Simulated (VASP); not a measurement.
# Al3GaN4 (I-42m) in VASP: single point with PBE

Aim: the single point of Al3GaN4 with PBE.

Program: VASP 6.6.1. These are calculated values, not measurements. Logs are shortened: lines on timing, memory, paths and dates and some standing lists are left out, and cuts for length are marked.

### Step 1. The cell of the first run

Symmetry: I-42m, No. 121, tetragonal system. Conventional cell: a = 4.439 Å, b = 4.439 Å, c = 8.875 Å, α = 90.00°, β = 90.00°, γ = 90.00°. Al (site symmetry -4) has 4 N at 1.91 Å within 2.5 Å. Within 2.5 Å of Al (site symmetry -42m) lie 4 N at 1.90 Å. Ga (site symmetry -42m) has 4 N at 1.97 Å within 2.6 Å. Within 2.5 Å of N (site symmetry m) lie 3 Al at 1.90 to 1.91 Å and 1 Ga at 1.97 Å.

### Step 2. Single point, PBE

INCAR

```
PREC = Accurate ; ENCUT = 520
EDIFF = 1E-6 ; ISMEAR = 0
SIGMA = 0.1 ; LREAL = F
LASPH = T ; NELM = 60
ALGO = Normal ; ISIF = 2
LWAVE = F ; LCHARG = F
GGA = PE ; NBANDS = 31
```

KPOINTS

```
regular mesh
0
Gamma
  6 6 6
```

POSCAR

```
Al3GaN4
1.0
   -2.2196201000      2.2196201000      4.4373781000
    2.2196201000     -2.2196201000      4.4373781000
    2.2196201000      2.2196201000     -4.4373781000
Al Ga N
3 1 4
Direct
    0.7500000000      0.2500000000      0.5000000000
    0.2500000000      0.7500000000      0.5000000000
    0.5000000000      0.5000000000      0.0000000000
    0.0000000000      0.0000000000      0.0000000000
    0.6150800000      0.1289350000      0.0000000000
    0.1289350000      0.6150800000      0.0000000000
    0.8710650000      0.8710650000      0.4861450000
    0.3849200000      0.3849200000      0.5138550000
```

Potentials or basis: VASP PAW PBE potentials, release 64 (Al, Ga_d, N).

On the command line:

```
$ cat potpaw_PBE.64/Al/POTCAR potpaw_PBE.64/Ga_d/POTCAR potpaw_PBE.64/N/POTCAR > POTCAR
$ mpirun -np 1 vasp_std > vasp.out
```

OUTCAR:

```text
PREC = Accurate
   ENCUT = 520
   EDIFF = 1E-6
   ISMEAR = 0
   LREAL = F
   LASPH = T
   NELM = 60
   ISIF = 2
   GGA = PE

 ion  position               nearest neighbor table
   1  0.750  0.250  0.500-   6 1.91   7 1.91   8 1.91   5 1.91   3 3.14   4 3.14   3 3.14   3 3.14
                             4 3.14   4 3.14   3 3.14   4 3.14   2 3.14   2 3.14   2 3.14   2 3.14
   2  0.250  0.750  0.500-   5 1.91   7 1.91   8 1.91   6 1.91   4 3.14   3 3.14   3 3.14   3 3.14
                             4 3.14   4 3.14   4 3.14   3 3.14   1 3.14   1 3.14   1 3.14   1 3.14
   3  0.500  0.500  0.000-   8 1.90   6 1.90   7 1.90   5 1.90   2 3.14   1 3.14   1 3.14   2 3.14
                             1 3.14   2 3.14   2 3.14   1 3.14   4 3.14   4 3.14   4 3.14   4 3.14
   4  0.000  0.000  0.000-   8 1.97   5 1.97   6 1.97   7 1.97   2 3.14   2 3.14   1 3.14   1 3.14
                             2 3.14   1 3.14   1 3.14   2 3.14   3 3.14   3 3.14   3 3.14   3 3.14
   5  0.615  0.129  0.000-   3 1.90   2 1.91   1 1.91   4 1.97
   6  0.129  0.615  0.000-   3 1.90   1 1.91   2 1.91   4 1.97
   7  0.871  0.871  0.486-   3 1.90   2 1.91   1 1.91   4 1.97
   8  0.385  0.385  0.514-   3 1.90   2 1.91   1 1.91   4 1.97

  LATTYP: Found a body centered tetragonal cell.
 ALAT       =     4.4392402000
 C/A-ratio  =     1.9991610727

  Lattice vectors:

 A1 = (  -2.2196201000,   2.2196201000,   4.4373781000)
 A2 = (   2.2196201000,  -2.2196201000,   4.4373781000)
 A3 = (   2.2196201000,   2.2196201000,  -4.4373781000)

Analysis of symmetry for initial positions (statically):
=====================================================================
 Subroutine PRICEL returns:
 Original cell was already a primitive cell.

 Routine SETGRP: Setting up the symmetry group for a
 body centered tetragonal supercell.

 Subroutine GETGRP returns: Found  8 space group operations
 (whereof  8 operations were pure point group operations)
 out of a pool of 16 trial point group operations.

The static configuration has the point symmetry D_2d.

Analysis of symmetry for dynamics (positions and initial velocities):
=====================================================================
 Subroutine PRICEL returns:
 Original cell was already a primitive cell.

 Routine SETGRP: Setting up the symmetry group for a
 body centered tetragonal supercell.

 Subroutine GETGRP returns: Found  8 space group operations
 (whereof  8 operations were pure point group operations)
 out of a pool of 16 trial point group operations.

The dynamic configuration has the point symmetry D_2d.

 Subroutine INISYM returns: Found  8 space group operations
 (whereof  8 operations are pure point group operations),
 and found     1 'primitive' translations

----------------------------------------------------------------------------------------

                                     Primitive cell

  volume of cell :      87.4468

  direct lattice vectors                    reciprocal lattice vectors
    -2.219620100  2.219620100  4.437378100     0.000000000  0.225263774  0.112679152
     2.219620100 -2.219620100  4.437378100     0.225263774  0.000000000  0.112679152
     2.219620100  2.219620100 -4.437378100     0.225263774  0.225263774  0.000000000

  length of vectors
     5.435416376  5.435416376  5.435416376     0.251873696  0.251873696  0.318571084

  position of ions in fractional coordinates (direct lattice)
     0.750000000  0.250000000  0.500000000
     0.250000000  0.750000000  0.500000000
     0.500000000  0.500000000  0.000000000
     0.000000000  0.000000000  0.000000000
     0.615080000  0.128935000  0.000000000
     0.128935000  0.615080000  0.000000000
     0.871065000  0.871065000  0.486145000
     0.384920000  0.384920000  0.513855000

  ion indices of the primitive-cell ions
   primitive index   ion index
                 1           1
                 2           2
                 3           3
                 4           4
                 5           5
                 6           6
                 7           7
                 8           8

----------------------------------------------------------------------------------------

 KPOINTS: regular mesh

Automatic generation of k-mesh.
 Grid dimensions read from file:
 generate k-points for:    6    6    6

 Generating k-lattice:

  Cartesian coordinates                     Fractional coordinates (reciprocal lattice)
     0.000000000  0.037543962  0.018779859     0.166666667 -0.000000000  0.000000000
     0.037543962  0.000000000  0.018779859    -0.000000000  0.166666667  0.000000000
     0.037543962  0.037543962  0.000000000     0.000000000  0.000000000  0.166666667

  Length of vectors
     0.041978949  0.041978949  0.053095181

  Shift w.r.t. Gamma in fractional coordinates (k-lattice)
     0.000000000  0.000000000  0.000000000

 Subroutine IBZKPT returns following result:
 ===========================================

 Found     30 irreducible k-points:

 Following reciprocal coordinates:
            Coordinates               Weight
  0.000000  0.000000  0.000000      1.000000
  0.166667  0.000000  0.000000      8.000000
  0.333333  0.000000 -0.000000      8.000000
  0.500000  0.000000 -0.000000      4.000000
  0.166667  0.166667  0.000000      8.000000
  0.333333  0.166667 -0.000000     16.000000
[... 16 lines left out ...]
 -0.333333 -0.333333  0.166667      8.000000
 -0.166667 -0.333333  0.166667      8.000000
 [... further k-points ...]
   k-points           NKPTS =     30   k-points in BZ     NKDIM =     30   number of bands    NBANDS=     31
   number of dos      NEDOS =    301   number of ions     NIONS =      8
   total plane-waves  NPLWV =  64000
   dimension x,y,z NGX =    40 NGY =   40 NGZ =   40
   dimension x,y,z NGXF=    80 NGYF=   80 NGZF=   80
   ions per type =               3   1   4
   NGX,Y,Z   is equivalent  to a cutoff of  12.23, 12.23, 12.23 a.u.
   NGXF,Y,Z  is equivalent  to a cutoff of  24.47, 24.47, 24.47 a.u.
 SYSTEM =  unknown system
   PREC   = accura    normal or accurate (medium, high low for compatibility)
   ISTART =      0    job   : 0-new  1-cont  2-samecut
   ICHARG =      2    charge: 1-file 2-atom 10-const
   ISPIN  =      1    spin polarized calculation?
   LNONCOLLINEAR =      F non collinear calculations
   LSORBIT =      F    spin-orbit coupling
   LASPH  =      T    aspherical Exc in radial PAW
   ENCUT  =  520.0 eV  38.22 Ry    6.18 a.u.  10.11 10.11 10.11*2*pi/ulx,y,z
   NELM   =     60;   NELMIN=  2; NELMDL= -5     # of ELM steps
   EDIFF  = 0.1E-05   stopping-criterion for ELM
   LREAL  =      F    real-space projection
   EDIFFG = 0.1E-04   stopping-criterion for IOM
   NSW    =      0    number of steps for IOM
   IBRION =     -1    ionic relax: 0-MD 1-quasi-New 2-CG
   NFREE  =      0    steps in history (QN), initial steepest desc. (CG)
   ISIF   =      2    stress and relaxation
   ISYM   =      2    0-nonsym 1-usesym 2-fastsym
   POTIM  = 0.5000    time-step for ionic-motion
   TEBEG  =    0.0;   TEEND  =   0.0 temperature during run
   PSTRESS=    0.0 pullay stress
   NELECT =      42.0000    total number of electrons
   NUPDOWN=      -1.0000    fix difference up-down
   EMIN   =  10.00;   EMAX   =-10.00  energy-range for DOS
   EFERMI =   0.00;   METHOD = LEGACY
   ISMEAR =     0;   SIGMA  =   0.10  broadening in eV -4-tet -1-fermi 0-gaus
   EFERMI_NEDOS =   21; number of points for ismear=-14 and -15
   IALGO  =     38    algorithm
   IMIX   =      4    mixing-type and parameters
     AMIX     =   0.40;   BMIX     =  1.00
     AMIX_MAG =   1.60;   BMIX_MAG =  1.00
  volume/ion in A,a.u.               =      10.93        73.76
  Fermi-wavevector in a.u.,A,eV,Ry     =   1.282065  2.422751 22.363767  1.643690
  Thomas-Fermi vector in A             =   2.414398
   LORBIT       =      0    0 simple, 1 ext, 2 COOP (PROOUT), +10 PAW based schemes
   GGA     = PE    functional components
   LHFCALC =     F    Hartree Fock is set to
   AEXX    =    0.0000 exact exchange contribution
   IVDW    =     0    specifies the selected vdW correction
   LEPSILON=     F    determine dielectric tensor
   LRPA    =     F    only Hartree local field effects (RPA)
 non-spin polarized calculation
 Gauss-broadening in eV      SIGMA  =   0.10
  energy-cutoff  :      520.00
  volume of cell :       87.45
 maximum number of plane-waves:      2405
   NGX = 21   NGY = 21   NGZ = 21

 number of electron      41.9999995 magnetization

 Free energy of the ion-electron system (eV)
  ---------------------------------------------------
  ext. energy  EPLUGINS =         0.00000000
  ---------------------------------------------------
  free energy    TOTEN  =       -56.69472389 eV

  energy without entropy =      -56.69472389  energy(sigma->0) =      -56.69472389

 E-fermi :   5.9965     XC(G=0): -11.0241

 val. band max:        5.5297275054   @ k =   0.0000   0.0000   0.0000
 cond. band min:       8.8385729670   @ k =   0.0000   0.0000   0.0000
 fundamental gap:      3.3088454615
 Fermi energy:         5.9964942157

 k-point     1 :       0.0000    0.0000    0.0000
  band No.  band energies     occupation
      1      -9.5195      2.00000
      2      -7.9276      2.00000
      3      -7.9276      2.00000
      4      -7.9048      2.00000
      5      -7.1987      2.00000
      6      -7.1944      2.00000
[... 23 lines left out ...]
     30      16.8439      0.00000
     31      17.0418      0.00000

 k-point     2 :       0.1667    0.0000    0.0000
  band No.  band energies     occupation
      1      -9.3673      2.00000
      2      -7.9715      2.00000
      3      -7.9357      2.00000
      4      -7.9063      2.00000
      5      -7.1965      2.00000
      6      -7.1915      2.00000
[... 23 lines left out ...]
     30      16.7690      0.00000
     31      17.2201      0.00000

 k-point     3 :       0.3333    0.0000   -0.0000
  band No.  band energies     occupation
      1      -8.9573      2.00000
      2      -8.1150      2.00000
      3      -7.9753      2.00000
      4      -7.8781      2.00000
      5      -7.1932      2.00000
      6      -7.1822      2.00000
[... 23 lines left out ...]
     30      15.9731      0.00000
     31      16.6449      0.00000

 k-point     4 :       0.5000    0.0000   -0.0000
  band No.  band energies     occupation
      1      -8.5250      2.00000
      2      -8.3747      2.00000
      3      -7.9956      2.00000
      4      -7.8554      2.00000
      5      -7.1898      2.00000
      6      -7.1725      2.00000
[... 23 lines left out ...]
     30      15.8715      0.00000
     31      16.0322      0.00000

 k-point     5 :       0.1667    0.1667    0.0000
  band No.  band energies     occupation
      1      -9.1690      2.00000
      2      -7.9916      2.00000
      3      -7.9913      2.00000
      4      -7.8902      2.00000
      5      -7.1934      2.00000
      6      -7.1904      2.00000
[... 23 lines left out ...]
     30      16.8506      0.00000
     31      17.1937      0.00000
[... 542 lines left out ...]
     30      16.1849      0.00000
     31      16.6986      0.00000

 k-point    22 :      -0.1667    0.5000    0.1667
  band No.  band energies     occupation
      1      -8.6995      2.00000
      2      -8.1971      2.00000
      3      -7.9898      2.00000
      4      -7.8834      2.00000
      5      -7.1900      2.00000
      6      -7.1850      2.00000
[... 23 lines left out ...]
     30      16.0139      0.00000
     31      16.4194      0.00000

 k-point    23 :      -0.3333   -0.3333    0.1667
  band No.  band energies     occupation
      1      -8.8679      2.00000
      2      -8.1296      2.00000
      3      -7.9795      2.00000
      4      -7.8752      2.00000
      5      -7.1954      2.00000
      6      -7.1880      2.00000
[... 23 lines left out ...]
     30      16.5018      0.00000
     31      17.1473      0.00000

 k-point    24 :      -0.1667   -0.3333    0.1667
  band No.  band energies     occupation
      1      -9.1402      2.00000
      2      -8.0388      2.00000
      3      -7.9449      2.00000
      4      -7.9010      2.00000
      5      -7.1978      2.00000
      6      -7.1915      2.00000
[... 23 lines left out ...]
     30      17.1779      0.00000
     31      17.2769      0.00000

 [... further k-points ...]

------------------------ aborting loop because EDIFF is reached ----------------------------------------

  FORCE on cell =-STRESS in cart. coord.  units (eV):
  Direction    XX          YY          ZZ          XY          YZ          ZX
  --------------------------------------------------------------------------------------
  -------------------------------------------------------------------------------------
  Total       -0.1078025     -0.1078025     -0.1081789      0.0000000      0.0000000      0.0000000
  in kB       -1.9751304     -1.9751304     -1.9820264      0.0000000      0.0000000      0.0000000
  external PRESSURE =      -1.9774290 kB  Pullay stress =       0.0000000 kB

 VOLUME and BASIS-vectors are now :
 -----------------------------------------------------------------------------
  energy-cutoff  :      520.00
  volume of cell :       87.45
      direct lattice vectors                 reciprocal lattice vectors
    -2.219620100  2.219620100  4.437378100     0.000000000  0.225263774  0.112679152
     2.219620100 -2.219620100  4.437378100     0.225263774  0.000000000  0.112679152
     2.219620100  2.219620100 -4.437378100     0.225263774  0.225263774  0.000000000

 POSITION                                       TOTAL-FORCE (eV/Angst)
 -----------------------------------------------------------------------------------
      0.00000      2.21962      2.21869        -0.000000      0.000000      0.000000
      2.21962      0.00000      2.21869        -0.000000      0.000000      0.000000
      0.00000      0.00000      4.43738        -0.000000      0.000000      0.000000
      0.00000      0.00000      0.00000        -0.000000      0.000000      0.000000
     -1.07906      1.07906      3.30148         0.012179     -0.012179     -0.011736
      1.07906     -1.07906      3.30148        -0.012179      0.012179     -0.011736
      1.07906      1.07906      5.57328        -0.012179     -0.012179      0.011736
      1.14056      1.14056      1.13590         0.012179      0.012179      0.011736
 -----------------------------------------------------------------------------------
    total drift:                               -0.000006     -0.000006     -0.000001

  FREE ENERGIE OF THE ION-ELECTRON SYSTEM (eV)
  ---------------------------------------------------
  free  energy   TOTEN  =       -56.6947238862 eV

  energy  without entropy=      -56.6947238862  energy(sigma->0) =      -56.69472389
```

Run time: 86 s. Hardware: 1 thread of Intel Xeon Platinum 8259CL at 2.50GHz (Skylake/Cascade Lake), shared host; peak memory 0.28 GiB.

Results:

| Quantity | Value |
| --- | --- |
| Free energy | -56.6947 eV |
| Pressure | -0.2 GPa |
| Largest force | 0.021 eV/Å |
| Band gap on the k mesh | 3.31 eV, direct |

Forces on the atoms (eV/Å):
```
Al   0.000  0.000  0.000
Al   0.000  0.000  0.000
Al   0.000  0.000  0.000
Ga   0.000  0.000  0.000
N    0.012 -0.012 -0.012
N   -0.012  0.012 -0.012
N   -0.012 -0.012  0.012
N    0.012  0.012  0.012
```
